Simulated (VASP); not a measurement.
# MgSe (F-43m) in VASP: further runs

MgSe is run at these levels: LDA; tasks: single point.

All numbers are computed with VASP 6.6.1; they aren't measurements. Logs are shortened: lines on timing, memory, paths and dates and some standing lists are left out, and cuts for length are marked.

## Step 1: The cell of the first run

The structure is cubic, space group F-43m (No. 216). Conventional cell: a = 5.950 Å, b = 5.950 Å, c = 5.950 Å, α = 90.00°, β = 90.00°, γ = 90.00°. Within 3.4 Å of Mg (site symmetry -43m) lie 4 Se at 2.58 Å. Within 3.4 Å of Se (site symmetry -43m) lie 4 Mg at 2.58 Å.

## Step 2: Single point, LDA

The input, INCAR:

```
PREC = Accurate
ENCUT = 600
EDIFF = 1E-6
ISMEAR = 0
SIGMA = 0.1
LREAL = F
LASPH = T
NELM = 120
ALGO = Normal
ISIF = 2
LWAVE = F
LCHARG = F
NBANDS = 11
GGA_COMPAT = F
```

The input, KPOINTS:

```
regular mesh
0
Gamma
  6 6 6
```

The input, POSCAR:

```
MgSe
1.0
    0.0000000000      2.9750000000      2.9750000000
    2.9750000000      0.0000000000      2.9750000000
    2.9750000000      2.9750000000      0.0000000000
Mg Se
1 1
Direct
    0.0000000000      0.0000000000      0.0000000000
    0.2500000000      0.2500000000      0.2500000000
```

Potentials or basis: VASP PAW LDA potentials, release 64 (Mg, Se).

Command:

```bash
$ cat potpaw_LDA.64/Mg/POTCAR potpaw_LDA.64/Se/POTCAR > POTCAR
$ mpirun -np 1 vasp_std > vasp.out
```

OUTCAR:

```text
PREC = Accurate
   ENCUT = 600
   EDIFF = 1E-6
   ISMEAR = 0
   LREAL = F
   LASPH = T
   NELM = 120
   ISIF = 2

 ion  position               nearest neighbor table
   1  0.000  0.000  0.000-   2 2.58   2 2.58   2 2.58   2 2.58
   2  0.250  0.250  0.250-   1 2.58   1 2.58   1 2.58   1 2.58

  LATTYP: Found a face centered cubic cell.
 ALAT       =     5.9500000000

  Lattice vectors:

 A1 = (   0.0000000000,   2.9750000000,   2.9750000000)
 A2 = (   2.9750000000,   0.0000000000,   2.9750000000)
 A3 = (   2.9750000000,   2.9750000000,   0.0000000000)

Analysis of symmetry for initial positions (statically):
=====================================================================
 Subroutine PRICEL returns:
 Original cell was already a primitive cell.

 Routine SETGRP: Setting up the symmetry group for a
 face centered cubic supercell.

 Subroutine GETGRP returns: Found 24 space group operations
 (whereof 24 operations were pure point group operations)
 out of a pool of 48 trial point group operations.

The static configuration has the point symmetry T_d .

Analysis of symmetry for dynamics (positions and initial velocities):
=====================================================================
 Subroutine PRICEL returns:
 Original cell was already a primitive cell.

 Routine SETGRP: Setting up the symmetry group for a
 face centered cubic supercell.

 Subroutine GETGRP returns: Found 24 space group operations
 (whereof 24 operations were pure point group operations)
 out of a pool of 48 trial point group operations.

The dynamic configuration has the point symmetry T_d .

 Subroutine INISYM returns: Found 24 space group operations
 (whereof 24 operations are pure point group operations),
 and found     1 'primitive' translations

----------------------------------------------------------------------------------------

                                     Primitive cell

  volume of cell :      52.6612

  direct lattice vectors                    reciprocal lattice vectors
     0.000000000  2.975000000  2.975000000    -0.168067227  0.168067227  0.168067227
     2.975000000  0.000000000  2.975000000     0.168067227 -0.168067227  0.168067227
     2.975000000  2.975000000  0.000000000     0.168067227  0.168067227 -0.168067227

  length of vectors
     4.207285348  4.207285348  4.207285348     0.291100976  0.291100976  0.291100976

  position of ions in fractional coordinates (direct lattice)
     0.000000000  0.000000000  0.000000000
     0.250000000  0.250000000  0.250000000

  ion indices of the primitive-cell ions
   primitive index   ion index
                 1           1
                 2           2

----------------------------------------------------------------------------------------

 KPOINTS: regular mesh

Automatic generation of k-mesh.
 Grid dimensions read from file:
 generate k-points for:    6    6    6

 Generating k-lattice:

  Cartesian coordinates                     Fractional coordinates (reciprocal lattice)
    -0.028011204  0.028011204  0.028011204     0.166666667  0.000000000  0.000000000
     0.028011204 -0.028011204  0.028011204     0.000000000  0.166666667  0.000000000
     0.028011204  0.028011204 -0.028011204     0.000000000  0.000000000  0.166666667

  Length of vectors
     0.048516829  0.048516829  0.048516829

  Shift w.r.t. Gamma in fractional coordinates (k-lattice)
     0.000000000  0.000000000  0.000000000

 Subroutine IBZKPT returns following result:
 ===========================================

 Found     16 irreducible k-points:

 Following reciprocal coordinates:
            Coordinates               Weight
  0.000000  0.000000  0.000000      1.000000
  0.166667  0.000000  0.000000      8.000000
  0.333333  0.000000  0.000000      8.000000
  0.500000  0.000000  0.000000      4.000000
  0.166667  0.166667  0.000000      6.000000
  0.333333  0.166667  0.000000     24.000000
[... 8 lines left out ...]
 -0.333333  0.333333  0.166667     24.000000
 -0.333333  0.500000  0.166667     12.000000
   k-points           NKPTS =     16   k-points in BZ     NKDIM =     16   number of bands    NBANDS=     11
   number of dos      NEDOS =    301   number of ions     NIONS =      2
   total plane-waves  NPLWV =  46656
   dimension x,y,z NGX =    36 NGY =   36 NGZ =   36
   dimension x,y,z NGXF=    72 NGYF=   72 NGZF=   72
   ions per type =               1   1
   NGX,Y,Z   is equivalent  to a cutoff of  14.22, 14.22, 14.22 a.u.
   NGXF,Y,Z  is equivalent  to a cutoff of  28.45, 28.45, 28.45 a.u.
 SYSTEM =  unknown system
   PREC   = accura    normal or accurate (medium, high low for compatibility)
   ISTART =      0    job   : 0-new  1-cont  2-samecut
   ICHARG =      2    charge: 1-file 2-atom 10-const
   ISPIN  =      1    spin polarized calculation?
   LNONCOLLINEAR =      F non collinear calculations
   LSORBIT =      F    spin-orbit coupling
   LASPH  =      T    aspherical Exc in radial PAW
   ENCUT  =  600.0 eV  44.10 Ry    6.64 a.u.   8.40  8.40  8.40*2*pi/ulx,y,z
   NELM   =    120;   NELMIN=  2; NELMDL= -5     # of ELM steps
   EDIFF  = 0.1E-05   stopping-criterion for ELM
   LREAL  =      F    real-space projection
   EDIFFG = 0.1E-04   stopping-criterion for IOM
   NSW    =      0    number of steps for IOM
   IBRION =     -1    ionic relax: 0-MD 1-quasi-New 2-CG
   NFREE  =      0    steps in history (QN), initial steepest desc. (CG)
   ISIF   =      2    stress and relaxation
   ISYM   =      2    0-nonsym 1-usesym 2-fastsym
   POTIM  = 0.5000    time-step for ionic-motion
   TEBEG  =    0.0;   TEEND  =   0.0 temperature during run
   PSTRESS=    0.0 pullay stress
   NELECT =       8.0000    total number of electrons
   NUPDOWN=      -1.0000    fix difference up-down
   EMIN   =  10.00;   EMAX   =-10.00  energy-range for DOS
   EFERMI =   0.00;   METHOD = LEGACY
   ISMEAR =     0;   SIGMA  =   0.10  broadening in eV -4-tet -1-fermi 0-gaus
   EFERMI_NEDOS =   21; number of points for ismear=-14 and -15
   IALGO  =     38    algorithm
   IMIX   =      4    mixing-type and parameters
     AMIX     =   0.40;   BMIX     =  1.00
     AMIX_MAG =   1.60;   BMIX_MAG =  1.00
  volume/ion in A,a.u.               =      26.33       177.69
  Fermi-wavevector in a.u.,A,eV,Ry     =   0.873523  1.650720 10.381831  0.763043
  Thomas-Fermi vector in A             =   1.992926
   LORBIT       =      0    0 simple, 1 ext, 2 COOP (PROOUT), +10 PAW based schemes
   GGA     = CA    functional components
   LHFCALC =     F    Hartree Fock is set to
   AEXX    =    0.0000 exact exchange contribution
   IVDW    =     0    specifies the selected vdW correction
   LEPSILON=     F    determine dielectric tensor
   LRPA    =     F    only Hartree local field effects (RPA)
 non-spin polarized calculation
 Gauss-broadening in eV      SIGMA  =   0.10
  energy-cutoff  :      600.00
  volume of cell :       52.66
 maximum number of plane-waves:      1807
 NGX is ok and might be reduce to    36
   NGX = 17   NGY = 17   NGZ = 17

 number of electron       7.9999999 magnetization

 Free energy of the ion-electron system (eV)
  ---------------------------------------------------
  ext. energy  EPLUGINS =         0.00000000
  ---------------------------------------------------
  free energy    TOTEN  =        -8.45522757 eV

  energy without entropy =       -8.45522757  energy(sigma->0) =       -8.45522757

 E-fermi :   1.0622     XC(G=0):  -8.5105

 val. band max:        0.5616023062   @ k =   0.0000   0.0000   0.0000
 cond. band min:       2.9534407459   @ k =   0.0000   0.0000   0.0000
 fundamental gap:      2.3918384397
 Fermi energy:         1.0622229585

 k-point     1 :       0.0000    0.0000    0.0000
  band No.  band energies     occupation
      1     -11.0770      2.00000
      2       0.5616      2.00000
      3       0.5616      2.00000
      4       0.5616      2.00000
      5       2.9534      0.00000
      6       7.5407      0.00000
      7       7.5407      0.00000
      8       7.5407      0.00000
      9      10.7964      0.00000
     10      10.7964      0.00000
     11      11.9205      0.00000

 k-point     2 :       0.1667    0.0000    0.0000
  band No.  band energies     occupation
      1     -10.9512      2.00000
      2      -0.6596      2.00000
      3       0.4587      2.00000
      4       0.4587      2.00000
      5       4.0676      0.00000
      6       7.3313      0.00000
      7       7.7948      0.00000
      8       7.7948      0.00000
      9      10.0719      0.00000
     10      10.0719      0.00000
     11      11.7038      0.00000

 k-point     3 :       0.3333    0.0000    0.0000
  band No.  band energies     occupation
      1     -10.6740      2.00000
      2      -2.1145      2.00000
      3       0.2744      2.00000
      4       0.2744      2.00000
      5       4.6356      0.00000
      6       7.6165      0.00000
      7       7.6165      0.00000
      8       8.0662      0.00000
      9      10.9080      0.00000
     10      10.9080      0.00000
     11      11.0607      0.00000

 k-point     4 :       0.5000    0.0000    0.0000
  band No.  band energies     occupation
      1     -10.5196      2.00000
      2      -2.6960      2.00000
      3       0.1910      2.00000
      4       0.1910      2.00000
      5       4.5779      0.00000
      6       7.3662      0.00000
      7       7.3662      0.00000
      8       8.5356      0.00000
      9      11.8597      0.00000
     10      13.2997      0.00000
     11      13.2997      0.00000
[... 127 lines left out ...]
 k-point    14 :       0.5000    0.3333    0.1667
  band No.  band energies     occupation
      1     -10.4855      2.00000
      2      -2.0550      2.00000
      3      -0.8575      2.00000
      4      -0.2063      2.00000
      5       5.6121      0.00000
      6       6.6240      0.00000
      7       7.2298      0.00000
      8       9.5710      0.00000
      9      10.3437      0.00000
     10      12.6570      0.00000
     11      14.1387      0.00000

 k-point    15 :      -0.3333    0.3333    0.1667
  band No.  band energies     occupation
      1     -10.3809      2.00000
      2      -2.1548      2.00000
      3      -1.2178      2.00000
      4      -0.4183      2.00000
      5       5.7513      0.00000
      6       6.6267      0.00000
      7       8.2219      0.00000
      8       9.0694      0.00000
      9      10.4532      0.00000
     10      12.4917      0.00000
     11      14.0898      0.00000

 k-point    16 :      -0.3333    0.5000    0.1667
  band No.  band energies     occupation
      1     -10.3335      2.00000
      2      -2.1350      2.00000
      3      -1.0969      2.00000
      4      -0.7952      2.00000
      5       4.9789      0.00000
      6       6.5304      0.00000
      7       8.8407      0.00000
      8       9.2514      0.00000
      9      11.7645      0.00000
     10      13.3165      0.00000
     11      13.9905      0.00000

------------------------ aborting loop because EDIFF is reached ----------------------------------------

  FORCE on cell =-STRESS in cart. coord.  units (eV):
  Direction    XX          YY          ZZ          XY          YZ          ZX
  --------------------------------------------------------------------------------------
  -------------------------------------------------------------------------------------
  Total       -0.6609399     -0.6609399     -0.6609399      0.0000000      0.0000000      0.0000000
  in kB      -20.1085927    -20.1085927    -20.1085927      0.0000000      0.0000000      0.0000000
  external PRESSURE =     -20.1085927 kB  Pullay stress =       0.0000000 kB

 VOLUME and BASIS-vectors are now :
 -----------------------------------------------------------------------------
  energy-cutoff  :      600.00
  volume of cell :       52.66
      direct lattice vectors                 reciprocal lattice vectors
     0.000000000  2.975000000  2.975000000    -0.168067227  0.168067227  0.168067227
     2.975000000  0.000000000  2.975000000     0.168067227 -0.168067227  0.168067227
     2.975000000  2.975000000  0.000000000     0.168067227  0.168067227 -0.168067227

 POSITION                                       TOTAL-FORCE (eV/Angst)
 -----------------------------------------------------------------------------------
      0.00000      0.00000      0.00000         0.000000      0.000000      0.000000
      1.48750      1.48750      1.48750        -0.000000     -0.000000     -0.000000
 -----------------------------------------------------------------------------------
    total drift:                                0.000000      0.000000      0.000000

  FREE ENERGIE OF THE ION-ELECTRON SYSTEM (eV)
  ---------------------------------------------------
  free  energy   TOTEN  =        -8.4552275691 eV

  energy  without entropy=       -8.4552275691  energy(sigma->0) =       -8.45522757
```

It took 8.3 s on 1 thread of Intel Xeon Platinum 8375C at 2.90GHz (Ice Lake), shared host; peak memory 0.17 GiB.

What came out:

```
Free energy            : -8.4552 eV
Pressure               : -2.0 GPa
Band gap on the k mesh : 2.39 eV
```

## Step 3: Single point, LDA

This run uses another cell than the first one, of 25.30 Å³/atom.

The input, INCAR:

```
PREC     = Accurate       # precision mode
ENCUT    = 600            # plane-wave cutoff, eV
EDIFF    = 1E-6           # SCF threshold, eV
ISMEAR   = 0              # smearing method
SIGMA    = 0.02           # smearing width, eV
LREAL    = F              # projectors in reciprocal space
LASPH    = T              # aspherical terms in the spheres
NELM     = 120            # most SCF steps
ALGO     = Normal         # electronic algorithm
ISIF     = 2              # what is computed and relaxed
LWAVE    = F              # write WAVECAR
LCHARG   = F              # write CHGCAR
NBANDS   = 11             # bands
GGA_COMPAT= F
```

The input, KPOINTS:

```
Automatic mesh
0
Gamma
  8 8 8
```

The input, POSCAR:

```
MgSe
1.0
    0.0000000000      2.9356323742      2.9356323742
    2.9356323742      0.0000000000      2.9356323742
    2.9356323742      2.9356323742      0.0000000000
Mg Se
1 1
Direct
    0.0000000000      0.0000000000      0.0000000000
    0.2500000000      0.2500000000      0.2500000000
```

Potentials or basis: VASP PAW LDA potentials, release 64 (Mg, Se).

Command:

```bash
$ cat potpaw_LDA.64/Mg/POTCAR potpaw_LDA.64/Se/POTCAR > POTCAR
$ mpirun -np 1 vasp_std > vasp.out
```

Run time: 12 s. Hardware: 1 thread of Intel Xeon Platinum 8375C at 2.90GHz (Ice Lake), shared host; peak memory 0.18 GiB.

The run converged. Its results:

```yaml
Free_energy: -8.4706 eV
Pressure: -0.2 GPa
Band_gap_on_the_k_mesh: 2.57 eV
```

Levels at points of the mesh, in eV from the valence-band top:
```
           k point  band 1  band 2  band 3  band 4  band 5  band 6  band 7  band 8  band 9
(0.00, 0.00, 0.00)  -11.77    0.00    0.00    0.00    2.57    7.08    7.08    7.08   10.33
(0.50, 0.00, 0.00)  -11.16   -3.40   -0.39   -0.39    4.15    6.86    6.86    8.13   11.59
(0.50, 0.50, 0.00)  -10.96   -3.10   -1.18   -1.18    3.23    4.78   10.83   11.33   11.33
```
